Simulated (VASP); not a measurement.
Write the native input for VASP 6.6.1 that does the following.

```yaml
Task: single point
Functional: LDA
Potentials_or_basis: VASP PAW LDA potentials, release 64 (Mo_sv, S)
Cutoff: 520 eV
k_mesh: 8 × 8 × 8
Occupations: gaussian, width 0.01 eV
Spin: no spin polarisation
Dipole_correction: no
Further_INCAR_settings: ALGO = Normal; EDIFF = 1e-06; NBANDS = 20
```

The structure of MoS2 lies in POSCAR:

```
MoS2
1.0
    1.5553288403      0.8979695246      5.9606394881
   -1.5553288403      0.8979695246      5.9606394881
    0.0000000000     -1.7959390493      5.9606394881
Mo S
1 2
Direct
    0.0000817229      0.0000817229      0.0000817229
    0.2463927887      0.2463927887      0.2463927887
    0.4205254885      0.4205254885      0.4205254885
```

These files were run (other wordings do the same):

INCAR

```
ALGO     = Normal         # electronic algorithm
EDIFF    = 1E-6           # SCF threshold, eV
ENCUT    = 520            # plane-wave cutoff, eV
GGA      = CA             # functional
ISIF     = 2              # what is computed and relaxed
ISMEAR   = 0              # smearing method
LASPH    = True           # aspherical terms in the spheres
LCHARG   = False          # write CHGCAR
LREAL    = False          # projectors in reciprocal space
LWAVE    = False          # write WAVECAR
NBANDS   = 20             # bands
NELM     = 60             # most SCF steps
PREC     = Accurate       # precision mode
SIGMA    = 0.01           # smearing width, eV
```

KPOINTS

```
k-points
0
Gamma
  8 8 8
```

Potentials or basis: VASP PAW LDA potentials, release 64 (Mo_sv, S).

Run with:

```console
$ cat potpaw_LDA.64/Mo_sv/POTCAR potpaw_LDA.64/S/POTCAR > POTCAR
$ mpirun -np 1 vasp_std > vasp.out
```

Results of the run:

The pressure is 1.4 GPa, the largest force is 0.011 eV/Å and the band gap on the k mesh is 0.82 eV (least direct gap 2.18 eV).

Wall time 92 s on 1 thread of Intel(R) Xeon(R) 6975P-C (Granite Rapids), with other jobs on the host, peak memory 0.27 GiB.
